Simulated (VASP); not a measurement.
Runs of VASP 6.6.1 on CdSe. The structure is that of space group C2 (No. 5), or close to it. The cells are those of the table. 

| cell | gap on the mesh (eV) | pressure (GPa) | largest force (eV/Å) |
| --- | --- | --- | --- |
| a = 4.105, b = 4.314, c = 3.619 Å, angles 61.6, 67.6, 65.6°, 2 atoms | 0.08 | 13.1 | 2.88 |
| a = 3.993, b = 4.303, c = 3.834 Å, angles 58.4, 66.7, 59.9°, 2 atoms | (a) | 12.6 | 1.07 |
| a = 4.093, b = 4.303, c = 3.934 Å, angles 59.4, 64.8, 60.7°, 2 atoms | 0.39 | (c) | 0.85 |
| a = 4.098, b = 4.307, c = 3.777 Å, angles 60.5, 66.2, 63.2°, 2 atoms | 0.14 | (b) | 1.78 |

Alike in all rows: task single point; level PBEsol; potentials or basis VASP PAW PBE potentials, release 64 (Cd, Se); no spin polarisation; k mesh 10 × 10 × 10; cutoff (eV) 520; smearing gaussian 0.05 eV.

Fill in the values left out.

(a) 0.41; (b) 9.8; (c) 7.8.

Caveats: the cell stands under pressure; semilocal functionals underestimate gaps, and a narrow one can read as zero; the PAW data sets were made with another functional, which shifts forces and pressure a little.

A k mesh can miss the band edges, and the runs leave out spin-orbit coupling on Cd, Se.

Timing: 4 timed runs behind this (PBEsol single point; inputs of 2 atoms) needed 98 s to 1.8 min of wall time each, on one MPI rank of AMD EPYC 9R45 (Zen 5). Launch command: `mpirun -np 1 vasp_std > vasp.out`. The hosts were shared with other jobs.
